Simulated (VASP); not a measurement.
A run of VASP 6.6.1:

INCAR

```
SYSTEM = Al2Cu
ALGO = Fast
EDIFF = 1E-7
ENCUT = 520
GGA = PS
ISIF = 2
ISMEAR = 0
LASPH = .True.
LCHARG = .False.
LREAL = .False.
LWAVE = .False.
NBANDS = 26
NELM = 80
PREC = Accurate
SIGMA = 0.15
```

File KPOINTS:

```
k-points
0
Gamma
  10 10 10
  0 0 0
```

POSCAR

```
Al2Cu
1.0
   -2.9665500000      2.9665500000      2.3172500000
    2.9665500000     -2.9665500000      2.3172500000
    2.9665500000      2.9665500000     -2.3172500000
Al Cu
4 2
Direct
    0.1593210787      0.6593210787      0.8186421574
    0.6593210787      0.8406789213      0.5000000000
    0.8406789213      0.3406789213      0.1813578426
    0.3406789213      0.1593210787      0.5000000000
    0.7500000000      0.7500000000      0.0000000000
    0.2500000000      0.2500000000      0.0000000000
```

Potentials or basis: VASP PAW PBE potentials, release 64 (Al, Cu).

Run with:

```console
$ cat potpaw_PBE.64/Al/POTCAR potpaw_PBE.64/Cu/POTCAR > POTCAR
$ mpirun -np 1 vasp_std > vasp.out
```

Hardware: 1 thread of Intel(R) Xeon(R) Platinum 8559C (Emerald Rapids), on a shared host.

**Question.** Estimate the wall time of this run.

**Answer.** It took 2.8 min on 1 thread of Intel(R) Xeon(R) Platinum 8559C (Emerald Rapids) (shared host), peak memory 0.33 GiB. Counts: scf iterations 20, k points 102.
